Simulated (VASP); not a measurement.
Set up this calculation in VASP 6.6.1, as the native input.

```yaml
Task: relaxation of cell and atoms
Functional: PBE
Potentials_or_basis: VASP PAW PBE potentials, release 64 (Ta_sv_GW, Si)
Cutoff: 500 eV
k_mesh: 3 × 3 × 3
Occupations: gaussian, width 0.1 eV
Spin: no spin polarisation
Dipole_correction: no
Further_INCAR_settings: ALGO = Normal; EDIFF = 1e-07; ISYM = 0; IBRION = 2; EDIFFG = -0.04; NSW = 90; ISIF = 3
```

The structure of TaSi2 lies in POSCAR:

```
TaSi2
1.0
    5.0764450000     -0.0135230000      0.0252530000
   -0.0135230000      5.4396860000      0.2530540000
    0.0252530000      0.2530540000      4.7908660000
Ta Si
3 6
Direct
    0.8542559521      0.3248473695      0.4961360447
    0.0519610365      0.0670375816      0.0228490093
    0.3803321217      0.0161705238      0.5221360624
    0.5543992390      0.2822112430      0.0147171332
    0.3236567813      0.5261050670      0.2655006223
    0.5833874267      0.7960432220      0.0257605517
    0.8784502808      0.8146119112      0.5787814858
    0.9406255889      0.5728797267      0.9688061418
    0.3060423384      0.5203955596      0.7269944287
```

These files were run (other wordings do the same):

INCAR

```
SYSTEM = TaSi2
ALGO     = Normal         ! electronic algorithm
EDIFF    = 1E-7           ! SCF threshold, eV
EDIFFG   = -0.04          ! ionic threshold
ENCUT    = 500            ! plane-wave cutoff, eV
GGA      = PE             ! functional
GGA_COMPAT= .False.      
IBRION   = 2              ! ionic algorithm
ISIF     = 3              ! what is computed and relaxed
ISMEAR   = 0              ! smearing method
ISYM     = 0            
LASPH    = .True.         ! aspherical terms in the spheres
LCHARG   = .False.        ! write CHGCAR
LREAL    = .False.        ! projectors in reciprocal space
LWAVE    = .False.        ! write WAVECAR
NELM     = 120            ! most SCF steps
NELMIN   = 4            
NSW      = 90             ! ionic steps
PREC     = Accurate       ! precision mode
SIGMA    = 0.1            ! smearing width, eV
```

KPOINTS

```
k-points
0
Gamma
  3 3 3
  0 0 0
```

Potentials or basis: VASP PAW PBE potentials, release 64 (Ta_sv_GW, Si).

Command:

```sh
$ cat potpaw_PBE.64/Ta_sv_GW/POTCAR potpaw_PBE.64/Si/POTCAR > POTCAR
$ mpirun -np 1 vasp_std > vasp.out
```

Results of the run:

The relaxed volume is 15.51 Å³/atom, the relaxed cell is a = 4.860 Å, b = 6.047 Å, c = 4.858 Å, α = 90.07°, β = 89.72°, γ = 102.05° and the space group after relaxing (to 0.1 Å) is Pm (No. 6). The energy gained by relaxing is 341.1 meV/atom. The ionic steps are 31, the pressure after relaxing is -0.1 GPa and the largest force after relaxing is 0.032 eV/Å. The band gap on the k mesh is zero (an odd number of electrons rules out a gap without spin polarisation).

Caveat: the k points lie up to 0.44 Å⁻¹ apart in the final cell, too coarse for converged energies and pressures of a metal; spin-orbit coupling is left out, which moves the levels of the heavy elements; an odd number of electrons without spin polarisation forces a metal; a magnetic or distorted state may lie lower.

It took 23 min on 1 thread of Intel(R) Xeon(R) 6975P-C (Granite Rapids), with other jobs on the host, peak memory 0.27 GiB.
